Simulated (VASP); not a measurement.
Crystal: La3LuO2.

```
La Lu O
1.0
     4.68369    0.00000    0.00000
    -2.34185    4.05619    0.00000
     0.00000    0.00000    8.39482
La Lu O
3 1 2
Direct
  0.33333 0.66667 0.50000
  0.66667 0.33333 0.50000
  0.00000 0.00000 0.50000
  0.00000 0.00000 0.00000
  0.00000 0.00000 0.21142
  0.00000 0.00000 0.78858
```

The cell was generated, and may not be a known phase.

```yaml
Program: VASP 6.6.1
Task: relaxation of cell and atoms
Functional: PBE
Potentials_or_basis: VASP PAW PBE potentials, release 64 (La, Lu, O)
Cutoff: 600 eV
k_mesh: 6 × 6 × 2
Occupations: gaussian, width 0.1 eV
Spin: no spin polarisation
```

At the start: pressure 32.2 GPa; volume 26.58 Å³/atom.

Problem. Where does the relaxation end?

Solution. Over 13 steps the energy falls by 1306.0 meV/atom and the volume is 45.12 Å³/atom (+69.8 %); space group P6/mmm (No. 191, to 0.1 Å) before and after.

Step by step:
| step | energy change (eV) | largest force (eV/Å) | pressure (GPa) | volume (Å³) |
| --- | --- | --- | --- | --- |
| 1 | 0.0000 | 9.9375 | 32.18 | 159.48 |
| 2 | -3.1415 | 0.2152 | -4.54 | 317.20 |
| 3 | -5.3170 | 1.1015 | -0.50 | 221.80 |
| 4 | -5.3459 | 1.0597 | -0.14 | 218.63 |
| 5 | -5.3638 | 0.8607 | 1.58 | 210.14 |
| 6 | -7.4273 | 0.3627 | 3.50 | 231.15 |
| 7 | -7.4370 | 0.6836 | 4.55 | 234.90 |
| 8 | -7.7580 | 0.7761 | -1.08 | 286.81 |
| 9 | -7.8216 | 0.4095 | 0.40 | 270.03 |
| 10 | -7.8220 | 0.4364 | 0.27 | 271.13 |
| 11 | -7.8331 | 0.0913 | -0.14 | 270.66 |
| 12 | -7.8358 | 0.0595 | -0.01 | 270.81 |
| 13 | -7.8359 | 0.0252 | 0.04 | 270.75 |

Final structure:
```
CELL_PARAMETERS angstrom
6.07200 0.00000 0.00000
-3.03600 5.25850 0.00000
0.00000 0.00000 8.47953
ATOMIC_POSITIONS crystal
La 0.33333 0.66667 0.50000
La 0.66667 0.33333 0.50000
La 0.00000 0.00000 0.50000
Lu 0.00000 0.00000 0.00000
O 0.00000 0.00000 0.24112
O 0.00000 0.00000 0.75888
```

Caveat: the k points lie up to 0.37 Å⁻¹ apart in the final cell; the volume moved by over 15 % at a fixed basis, so the end points are rough.

Timing: the PBE cell relaxation behind this (6 atoms in its input) took 26 min (wall time) on one MPI rank of Intel Xeon 6975P-C (Granite Rapids). Launch command: `mpirun -np 1 vasp_std > vasp.out`. The host was shared, so the time is rough.
